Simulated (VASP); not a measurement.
Ir, 2 atoms in the cell. It takes space group Fd-3m (No. 227, cubic). The conventional cell has a = 5.346 Å, b = 5.346 Å, c = 5.346 Å, α = 90.00°, β = 90.00°, γ = 90.00°. Ir (site symmetry -43m) has 4 Ir at 2.32 Å within 3.1 Å. This isn't the form of Ir at room conditions, which is fcc.

- Program: VASP 6.6.1
- Task: relaxation of cell and atoms
- Functional: PBE
- Potentials or basis: VASP PAW PBE potentials, release 64 (Ir)
- Cutoff: 600 eV
- k mesh: 10 × 10 × 10
- Occupations: fermi-dirac, width 0.05 eV
- Spin: collinear spin
- Starting moments: [1.0, 1.0] μB
- Dipole correction: no
- Further INCAR settings: ALGO = Normal; EDIFF = 1e-06; IBRION = 2; EDIFFG = -0.01; NSW = 80; ISIF = 3

Potentials or basis: VASP PAW PBE potentials, release 64 (Ir).

Launch:

```bash
$ cat potpaw_PBE.64/Ir/POTCAR > POTCAR
$ mpirun -np 1 vasp_std > vasp.out
```

Hardware: 1 thread of Intel Xeon 8259CL (shared host).

Task: How long does it take, and how much memory?

Result: It took 7.9 min on 1 thread of Intel Xeon 8259CL (shared host), peak memory 0.22 GiB. Counts: scf iterations 47, k points 47, ion steps 5.
